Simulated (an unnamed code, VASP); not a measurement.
**Ge2TeO in VASP and in the unnamed code**

Contents of INCAR:

```
SYSTEM = Ge2TeO
  ALGO = Normal
  EDIFF = 1E-7
  EDIFFG = -0.01
  ENCUT = 600
  GGA = PE
  GGA_COMPAT = .FALSE.
  IBRION = 2
  ISIF = 3
  ISMEAR = 0
  LASPH = .TRUE.
  LCHARG = .FALSE.
  LREAL = .FALSE.
  LWAVE = .FALSE.
  NELM = 120
  NELMIN = 4
  NSW = 100
  PREC = Accurate
  SIGMA = 0.1
```

The input KPOINTS:

```
k-points
0
G
  12 12 8
  0 0 0
```

The input POSCAR:

```
Ge2TeO
1.0
    3.9363203600      0.0000000000      0.0000000000
    0.0000000000      3.9363203600      0.0000000000
    0.0000000000      0.0000000000      5.5752407900
Ge Te O
2 1 1
Direct
    0.0000000000      0.0000000000      0.5000000000
    0.5000000000      0.5000000000      0.0000000000
    0.5000000000      0.5000000000      0.5000000000
    0.0000000000      0.0000000000      0.0000000000
```

Input for the unnamed code:

```yaml
crystal:
  lattice:
    - [3.93632036, 0.0, 0.0]
    - [0.0, 3.93632036, 0.0]
    - [0.0, 0.0, 5.57524079]
  atoms:
    - { symbol: Ge, position: [0.0, 0.0, 0.5] }
    - { symbol: Ge, position: [0.5, 0.5, 0.0] }
    - { symbol: Te, position: [0.5, 0.5, 0.5] }
    - { symbol: O, position: [0.0, 0.0, 0.0] }
basis:
  ecutwfc: 420
kpoints:
  mp_grid: { grid: [12, 12, 8] }
hamiltonian:
  xc: pbe
scf:
  occupations: { method: gaussian, width: 0.1 }
output:
  forces: true
  stress: true
  eigenvalues: true
relax:
  adjacent_minimum: "off"
  f_tol: 0.01
  max_steps: 80
  cell: { stress_tol: 0.05 }
```

Change from the starting cell: species swapped into the SnTe2Pb type (P4/mmm, No. 123).

Alike in both runs: task relaxation of cell and atoms; functional PBE; k mesh 12 × 12 × 8; occupations gaussian, width 0.1 eV; no spin polarisation.

```csv
,VASP,unnamed code
version,VASP 6.6.1,unnamed code
potentials or method,"VASP PAW PBE potentials, release 64 (Ge_d, Te, O), cutoff 600 eV","scalar-relativistic, plane waves, PAW"
valence electrons in the cell,40,50
```

|  | VASP | unnamed code | unnamed code less VASP |
| --- | --- | --- | --- |
| gap on the k mesh at the Fermi level, each at its own relaxed structure (eV) | none | none | - |
| relaxed volume (Å³/atom) | 21.38 | 21.40 | +0.029 |
| relaxed length of the cell vector where the two differ most in proportion (Å) | 3.931 | 3.933 | +0.0025 |

A gap of «none» marks a metal or a gap that the smearing closes. VASP's potentials hold 40 valence electrons a cell and the unnamed code's 50, so a difference there can come from the potentials and not from the codes.

Neither program's run includes spin-orbit coupling.

Run times:

- unnamed code: 217 s of wall time on 1 thread of an Intel Xeon at 2.5 GHz (Skylake/Cascade Lake), started by `dft run input.yaml --threads 1 --pin off --max-ram 2560MiB --backend cpu --events-out ev --progress --plain --runs-dir out`.

Each run was timed once on a host shared with other jobs, which can slow it. The unnamed code's time covers its whole relaxation, of 5 steps. The unnamed code was a development build. These times show the scale of the cost.
